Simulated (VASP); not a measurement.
A run of VASP 6.6.1:

File INCAR:

```
PREC = Accurate
ENCUT = 520
EDIFF = 1E-7
ISMEAR = -1
SIGMA = 0.1
LREAL = False
LASPH = True
NELM = 150
ALGO = Normal
ISIF = 2
LWAVE = False
LCHARG = False
MAGMOM = 0 0 0 0 0 0
LORBIT = 11
LSORBIT = True
GGA_COMPAT = False
LORBMOM = True
LMAXMIX = 4
GGA = PE
NBANDS = 42
```

The input KPOINTS:

```
Automatic mesh
0
Gamma
  13 13 7
```

The input POSCAR:

```
Rh
1.0
    2.7254121585      0.0000000000      0.0000000000
   -1.3627060792      2.3602761651      0.0000000000
    0.0000000000      0.0000000000      4.3923511923
Rh
2
Direct
    0.3333333333      0.6666666667      0.2500000000
    0.6666666667      0.3333333333      0.7500000000
```

Potentials or basis: VASP PAW PBE potentials, release 64 (Rh_pv).

The run is started by

```bash
$ cat potpaw_PBE.64/Rh_pv/POTCAR > POTCAR
$ mpirun -np 1 vasp_ncl > vasp.out
```

Hardware: 1 thread of Oxide Virtual Turin-like Processor, with other jobs on the host.

Estimate the wall time of this run.

Wall time 4.5 min on 1 thread of Oxide Virtual Turin-like Processor, on a shared host, peak memory 0.25 GiB. Counts: scf iterations 14, k points 84.
